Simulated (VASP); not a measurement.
A run of VASP 6.6.1:

The input INCAR:

```
SYSTEM = Ta3Cu
ALGO = Fast
EDIFF = 1E-7
ENCUT = 520
GGA = PS
ISIF = 2
ISMEAR = -1
LASPH = .True.
LCHARG = .False.
LREAL = .False.
LWAVE = .False.
NBANDS = 30
NELM = 100
PREC = Accurate
SIGMA = 0.05
```

Contents of KPOINTS:

```
k-points
0
Gamma
  9 9 9
  0 0 0
```

The input POSCAR:

```
Ta3Cu
1.0
   -2.0065070000      2.0065070000      4.2081700000
    2.0065070000     -2.0065070000      4.2081700000
    2.0065070000      2.0065070000     -4.2081700000
Ta Cu
3 1
Direct
    0.5018490000      0.4935900000     -0.0082050000
    0.2539650000      0.7497910000      0.4980540000
    0.7401210000      0.2482150000      0.4969300000
   -0.0005630000     -0.0013240000     -0.0062980000
```

Potentials or basis: VASP PAW PBE potentials, release 64 (Ta_pv, Cu).

Run with:

```console
$ cat potpaw_PBE.64/Ta_pv/POTCAR potpaw_PBE.64/Cu/POTCAR > POTCAR
$ mpirun -np 1 vasp_std > vasp.out
```

Hardware: 1 thread of Intel(R) Xeon(R) 6975P-C (Granite Rapids), on a shared host.

Problem. How long does it take, and how much memory?

Solution. It took 21 min on 1 thread of Intel(R) Xeon(R) 6975P-C (Granite Rapids) (shared host), peak memory 0.75 GiB. Counts: scf iterations 24, k points 365.
